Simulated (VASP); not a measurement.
# AlVN (an interface model) in VASP: single point with PBE+D3(BJ)

Aim: the single point of AlVN (an interface model) with PBE+D3(BJ).

Program: VASP 6.6.1. These are calculated values, not measurements. Logs are shortened: lines on timing, memory, paths and dates and some standing lists are left out, and cuts for length are marked.

## 1. The cell of the first run

The cell holds layers of an interface, 12 atoms: a = 2.911 Å, b = 2.911 Å, c = 26.029 Å, α = 90.00°, β = 90.00°, γ = 90.00°.

## 2. Single point, PBE+D3(BJ)

INCAR reads:

```
SYSTEM = AlVN
ALGO = Normal
DIPOL = 0.5 0.5 0.452
EDIFF = 1E-6
ENCUT = 520
GGA = PE
GGA_COMPAT = .FALSE.
IDIPOL = 3
ISIF = 2
ISMEAR = 1
IVDW = 12
LASPH = .TRUE.
LCHARG = .FALSE.
LDIPOL = .TRUE.
LREAL = .FALSE.
LWAVE = .FALSE.
NBANDS = 54
NELM = 120
NELMDL = -8
PREC = Accurate
SIGMA = 0.1
```

KPOINTS reads:

```
k-points
0
G
  12 12 1
  0 0 0
```

POSCAR reads:

```
AlVN
1.0
    2.9108335801      0.0000000000      0.0000000000
    0.0000000000      2.9108335801      0.0000000000
    0.0000000000      0.0000000000     26.0291690408
V N Al
4 4 4
Direct
    0.0000000000      0.0000000000      0.2305106241
    0.5000000000      0.5000000000      0.3061392696
    0.0000000000      0.0000000000      0.3910004453
    0.5000000000      0.5000000000      0.4613906607
    0.5000000000      0.5000000000      0.2305106241
    0.0000000000      0.0000000000      0.3067198855
    0.5000000000      0.5000000000      0.3866343480
    0.0000000000      0.0000000000      0.4716632930
    0.0000000000      0.0000000000      0.5475671436
    0.5000000000      0.5000000000      0.6219975063
    0.0000000000      0.0000000000      0.6974703504
    0.5000000000      0.5000000000      0.7748465842
```

Potentials or basis: VASP PAW PBE potentials, release 64 (V_sv, N, Al).

On the command line:

```
$ cat potpaw_PBE.64/V_sv/POTCAR potpaw_PBE.64/N/POTCAR potpaw_PBE.64/Al/POTCAR > POTCAR
$ mpirun -np 1 vasp_std > vasp.out
```

OUTCAR:

```text
SYSTEM = AlVN
   EDIFF = 1E-6
   ENCUT = 520
   GGA = PE
   ISIF = 2
   ISMEAR = 1
   IVDW = 12
   LASPH = .TRUE.
   LREAL = .FALSE.
   NELM = 120
   NELMDL = -8
   PREC = Accurate
 IVDW          = 12

 ion  position               nearest neighbor table
   1  0.000  0.000  0.231-   6 1.98   5 2.06   5 2.06   5 2.06   5 2.06   2 2.85   2 2.85   2 2.85
                             2 2.85
   2  0.500  0.500  0.306-   5 1.97   6 2.06   6 2.06   6 2.06   6 2.06   7 2.10   1 2.85   1 2.85
                             1 2.85   1 2.85
   3  0.000  0.000  0.391-   7 2.06   7 2.06   7 2.06   7 2.06   8 2.10   6 2.19   4 2.76   4 2.76
                             4 2.76   4 2.76
   4  0.500  0.500  0.461-   7 1.95   8 2.08   8 2.08   8 2.08   8 2.08   3 2.76   3 2.76   3 2.76
                             3 2.76   9 3.04   9 3.04   9 3.04   9 3.04
   5  0.500  0.500  0.231-   2 1.97   1 2.06   1 2.06   1 2.06   1 2.06
   6  0.000  0.000  0.307-   1 1.98   2 2.06   2 2.06   2 2.06   2 2.06   3 2.19
   7  0.500  0.500  0.387-   4 1.95   3 2.06   3 2.06   3 2.06   3 2.06   2 2.10
   8  0.000  0.000  0.472-   9 1.98   4 2.08   4 2.08   4 2.08   4 2.08   3 2.10
   9  0.000  0.000  0.548-   8 1.98  10 2.83  10 2.83  10 2.83  10 2.83   4 3.04   4 3.04   4 3.04
                             4 3.04
  10  0.500  0.500  0.622-   9 2.83   9 2.83   9 2.83   9 2.83  11 2.85  11 2.85  11 2.85  11 2.85

  11  0.000  0.000  0.697-  10 2.85  10 2.85  10 2.85  10 2.85  12 2.88  12 2.88  12 2.88  12 2.88

  12  0.500  0.500  0.775-  11 2.88  11 2.88  11 2.88  11 2.88

  LATTYP: Found a simple tetragonal cell.
 ALAT       =     2.9108335801
 C/A-ratio  =     8.9421701119

  Lattice vectors:

 A1 = (   2.9108335801,   0.0000000000,   0.0000000000)
 A2 = (   0.0000000000,   2.9108335801,   0.0000000000)
 A3 = (   0.0000000000,   0.0000000000,  26.0291690408)

Analysis of symmetry for initial positions (statically):
=====================================================================
 Subroutine PRICEL returns:
 Original cell was already a primitive cell.

 Routine SETGRP: Setting up the symmetry group for a
 simple tetragonal supercell.

 Subroutine GETGRP returns: Found  8 space group operations
 (whereof  8 operations were pure point group operations)
 out of a pool of 16 trial point group operations.

The static configuration has the point symmetry C_4v.

Analysis of symmetry for dynamics (positions and initial velocities):
=====================================================================
 Subroutine PRICEL returns:
 Original cell was already a primitive cell.

 Routine SETGRP: Setting up the symmetry group for a
 simple tetragonal supercell.

 Subroutine GETGRP returns: Found  8 space group operations
 (whereof  8 operations were pure point group operations)
 out of a pool of 16 trial point group operations.

The dynamic configuration has the point symmetry C_4v.

 Subroutine INISYM returns: Found  8 space group operations
 (whereof  8 operations are pure point group operations),
 and found     1 'primitive' translations

----------------------------------------------------------------------------------------

                                     Primitive cell

  volume of cell :     220.5439

  direct lattice vectors                    reciprocal lattice vectors
     2.910833580  0.000000000  0.000000000     0.343544202  0.000000000  0.000000000
     0.000000000  2.910833580  0.000000000     0.000000000  0.343544202  0.000000000
     0.000000000  0.000000000 26.029169041     0.000000000  0.000000000  0.038418437

  length of vectors
     2.910833580  2.910833580 26.029169041     0.343544202  0.343544202  0.038418437

  position of ions in fractional coordinates (direct lattice)
     0.000000000  0.000000000  0.230510624
     0.500000000  0.500000000  0.306139270
     0.000000000  0.000000000  0.391000445
     0.500000000  0.500000000  0.461390661
     0.500000000  0.500000000  0.230510624
     0.000000000  0.000000000  0.306719886
     0.500000000  0.500000000  0.386634348
     0.000000000  0.000000000  0.471663293
     0.000000000  0.000000000  0.547567144
     0.500000000  0.500000000  0.621997506
     0.000000000  0.000000000  0.697470350
     0.500000000  0.500000000  0.774846584

  ion indices of the primitive-cell ions
   primitive index   ion index
                 1           1
                 2           2
                 3           3
                 4           4
[... 31 lines left out ...]
 ===========================================

 Found     28 irreducible k-points:

 Following reciprocal coordinates:
            Coordinates               Weight
  0.000000  0.000000  0.000000      1.000000
  0.083333  0.000000  0.000000      4.000000
  0.166667  0.000000  0.000000      4.000000
  0.250000  0.000000  0.000000      4.000000
  0.333333  0.000000  0.000000      4.000000
  0.416667  0.000000  0.000000      4.000000
[... 16 lines left out ...]
  0.333333  0.333333  0.000000      4.000000
  0.416667  0.333333  0.000000      8.000000
 [... further k-points ...]
   k-points           NKPTS =     28   k-points in BZ     NKDIM =     28   number of bands    NBANDS=     54
   number of dos      NEDOS =    301   number of ions     NIONS =     12
   total plane-waves  NPLWV = 112896
   dimension x,y,z NGX =    24 NGY =   24 NGZ =  196
   dimension x,y,z NGXF=    48 NGYF=   48 NGZF=  392
   ions per type =               4   4   4
   NGX,Y,Z   is equivalent  to a cutoff of  13.71, 13.71, 12.52 a.u.
   NGXF,Y,Z  is equivalent  to a cutoff of  27.41, 27.41, 25.04 a.u.
 SYSTEM =  AlVN
   PREC   = accura    normal or accurate (medium, high low for compatibility)
   ISTART =      0    job   : 0-new  1-cont  2-samecut
   ICHARG =      2    charge: 1-file 2-atom 10-const
   ISPIN  =      1    spin polarized calculation?
   LNONCOLLINEAR =      F non collinear calculations
   LSORBIT =      F    spin-orbit coupling
   LASPH  =      T    aspherical Exc in radial PAW
   ENCUT  =  520.0 eV  38.22 Ry    6.18 a.u.   5.41  5.41 48.40*2*pi/ulx,y,z
   NELM   =    120;   NELMIN=  2; NELMDL= -8     # of ELM steps
   EDIFF  = 0.1E-05   stopping-criterion for ELM
   LREAL  =      F    real-space projection
   EDIFFG = 0.1E-04   stopping-criterion for IOM
   NSW    =      0    number of steps for IOM
   IBRION =     -1    ionic relax: 0-MD 1-quasi-New 2-CG
   NFREE  =      0    steps in history (QN), initial steepest desc. (CG)
   ISIF   =      2    stress and relaxation
   ISYM   =      2    0-nonsym 1-usesym 2-fastsym
   POTIM  = 0.5000    time-step for ionic-motion
   TEBEG  =    0.0;   TEEND  =   0.0 temperature during run
   PSTRESS=    0.0 pullay stress
   NELECT =      84.0000    total number of electrons
   NUPDOWN=      -1.0000    fix difference up-down
   EMIN   =  10.00;   EMAX   =-10.00  energy-range for DOS
   EFERMI =   0.00;   METHOD = LEGACY
   ISMEAR =     1;   SIGMA  =   0.10  broadening in eV -4-tet -1-fermi 0-gaus
   EFERMI_NEDOS =   21; number of points for ismear=-14 and -15
   IALGO  =     38    algorithm
   IMIX   =      4    mixing-type and parameters
     AMIX     =   0.40;   BMIX     =  1.00
     AMIX_MAG =   1.60;   BMIX_MAG =  1.00
  volume/ion in A,a.u.               =      18.38       124.03
  Fermi-wavevector in a.u.,A,eV,Ry     =   1.186687  2.242514 19.160083  1.408226
  Thomas-Fermi vector in A             =   2.322855
   LORBIT       =      0    0 simple, 1 ext, 2 COOP (PROOUT), +10 PAW based schemes
   GGA     = PE    functional components
   LHFCALC =     F    Hartree Fock is set to
   AEXX    =    0.0000 exact exchange contribution
   IVDW    =    12    specifies the selected vdW correction
   LEPSILON=     F    determine dielectric tensor
   LRPA    =     F    only Hartree local field effects (RPA)
 non-spin polarized calculation
 Methfessel and Paxton  Order N= 1 SIGMA  =   0.10
  energy-cutoff  :      520.00
  volume of cell :      220.54
 maximum number of plane-waves:      6017
 NGX is ok and might be reduce to    24
   NGX = 11   NGY = 11   NGZ = 97

 dipolmoment           0.000000      0.000000     -0.014003 electrons x Angstroem

 number of electron      84.0000013 magnetization

 dipolmoment           0.000000      0.000000      0.048484 electrons x Angstroem

 Free energy of the ion-electron system (eV)
  ---------------------------------------------------
  ext. energy  EPLUGINS =         0.00000000
  ---------------------------------------------------
  free energy    TOTEN  =       -90.88383465 eV

  energy without entropy =      -90.87734527  energy(sigma->0) =      -90.88167152

 E-fermi :   4.8202     XC(G=0):  -8.1487

 val. band max:        4.8192278346   @ k =   0.4167   0.0833   0.0000
 cond. band min:       4.8206838027   @ k =   0.2500   0.0833   0.0000
 fundamental gap:      0.0014559681
 Fermi energy:         4.8201519298

 k-point     1 :       0.0000    0.0000    0.0000
  band No.  band energies     occupation
      1     -60.4963      2.00000
      2     -60.4274      2.00000
      3     -60.3921      2.00000
      4     -60.2825      2.00000
      5     -34.4735      2.00000
      6     -34.3133      2.00000
[... 1357 lines left out ...]
     53       6.4407     -0.00000
     54       6.4861     -0.00000

 [... further k-points ...]

------------------------ aborting loop because EDIFF is reached ----------------------------------------

 vacuum level on the upper side and lower side of the slab       (xc-potential included)        -0.295        -1.043

 Edisp (eV)   -4.23704

 E8    (eV) :    -1.8242

  FORCE on cell =-STRESS in cart. coord.  units (eV):
  Direction    XX          YY          ZZ          XY          YZ          ZX
  --------------------------------------------------------------------------------------
  -------------------------------------------------------------------------------------
  Total      -9.31760    -9.31760    -3.26245     0.00000     0.00000     0.00000
  in kB     -67.68923   -67.68923   -23.70064     0.00000     0.00000     0.00000
  external pressure =      -53.03 kB  Pullay stress =        0.00 kB

 VOLUME and BASIS-vectors are now :
 -----------------------------------------------------------------------------
  energy-cutoff  :      520.00
  volume of cell :      220.54
      direct lattice vectors                 reciprocal lattice vectors
     2.910833580  0.000000000  0.000000000     0.343544202  0.000000000  0.000000000
     0.000000000  2.910833580  0.000000000     0.000000000  0.343544202  0.000000000
     0.000000000  0.000000000 26.029169041     0.000000000  0.000000000  0.038418437

 POSITION                                       TOTAL-FORCE (eV/Angst)
 -----------------------------------------------------------------------------------
      0.00000      0.00000      6.00000         0.000000     -0.000000      2.109874
      1.45542      1.45542      7.96855         0.000000      0.000000      0.147584
      0.00000      0.00000     10.17742        -0.000000     -0.000000     -0.052165
      1.45542      1.45542     12.00962         0.000000      0.000000     -0.008051
      1.45542      1.45542      6.00000         0.000000     -0.000000     -1.948660
      0.00000      0.00000      7.98366        -0.000000     -0.000000      0.055267
      1.45542      1.45542     10.06377         0.000000     -0.000000     -0.032581
      0.00000      0.00000     12.27700         0.000000     -0.000000      0.002442
      0.00000      0.00000     14.25272        -0.000000     -0.000000     -0.067107
      1.45542      1.45542     16.19008         0.000000     -0.000000     -0.050026
      0.00000      0.00000     18.15457        -0.000000     -0.000000     -0.068456
      1.45542      1.45542     20.16861         0.000000     -0.000000     -0.088122
 -----------------------------------------------------------------------------------
    total drift:                                0.000000     -0.000000      0.000028

  FREE ENERGIE OF THE ION-ELECTRON SYSTEM (eV)
  ---------------------------------------------------
  free  energy   TOTEN  =       -95.1208784619 eV

  energy  without entropy=      -95.1143890866  energy(sigma->0) =      -95.11871534

 vacuum level on the upper side and lower side of the slab         8.329         7.555
```

Wall time 24 min (1 thread of Oxide Virtual Turin-like, shared host); peak memory 0.46 GiB.

What came out:

* Free energy: -95.1209 eV
* Largest force: 2.110 eV/Å
* Band gap on the k mesh: zero (bands 42 and 43 overlap by 1.13 eV)
* Dispersion energy per atom: -0.353 eV

Forces in eV/Å, atoms in the order of the input:
```
V    0.000  0.000  2.110
V    0.000  0.000  0.148
V    0.000  0.000 -0.052
V    0.000  0.000 -0.008
N    0.000  0.000 -1.949
N    0.000  0.000  0.055
N    0.000  0.000 -0.033
N    0.000  0.000  0.002
Al   0.000  0.000 -0.067
Al   0.000  0.000 -0.050
Al   0.000  0.000 -0.068
Al   0.000  0.000 -0.088
```

Levels at points of the mesh, in eV from the Fermi level:
```
           k point  band 39  band 40  band 41  band 42  band 43  band 44  band 45  band 46
(0.00, 0.00, 0.00)    -2.05    -1.58    -0.93    -0.93    -0.81    -0.32    -0.13     0.15
(0.50, 0.00, 0.00)    -0.72     0.21     0.22     0.26     0.57     0.62     0.63     0.71
(0.50, 0.50, 0.00)    -1.37    -1.35    -1.08    -1.08    -0.34     0.24     0.70     0.78
```

Caveat: the run has no spin polarisation. With open d or f shells a metallic result of PBE can be an artefact of self-interaction; +U or a hybrid may open a gap.
